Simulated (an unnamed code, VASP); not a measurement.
## One calculation of YTaP2, two programs

```xyz
4
Lattice="4.4828 0.0000 0.0000 -2.2414 3.8822 0.0000 0.0000 0.0000 5.2148" Properties=species:S:1:pos:R:3 pbc="T T T"
Y     2.2414    1.2941    2.2817
Ta    0.0000    2.5882   -0.3262
P     0.0000    2.5882    2.2814
P     2.2414    1.2941    4.8891
```

Alike in both runs: functional PBE; k mesh 6 × 6 × 4; occupations gaussian, width 0.1 eV; no spin polarisation.

The unnamed code relaxed the structure, and its values are those at the end. VASP's run is a single point on that final structure, the one shown.

```csv
,VASP,unnamed code
version,VASP 6.6.1,unnamed code
potentials or method,"VASP PAW PBE potentials, release 64 (Y_sv, Ta_pv, P), cutoff 520 eV","scalar-relativistic, plane waves, PAW"
valence electrons in the cell,32,34
```

```tsv
	VASP	unnamed code	unnamed code less VASP
gap on the k mesh at the Fermi level (eV)	none	none	-
pressure (GPa)	0.0	0.1	+0.06
```

A gap of «none» marks a metal or a gap that the smearing closes. VASP's potentials hold 32 valence electrons a cell and the unnamed code's 34, so a difference there can come from the potentials and not from the codes.

Spin-orbit coupling is off throughout.

How long it took:

- unnamed code: 71 s of wall time on 1 thread of an Arm Neoverse V2, started by `dft run input.yaml --threads 1 --pin off --max-ram 2560MiB --backend cpu --events-out ev --progress --plain --runs-dir out`.

Each run was timed once on a shared host, so it is rough. The unnamed code's time covers its whole relaxation, of 12 steps. The unnamed code was a development build.
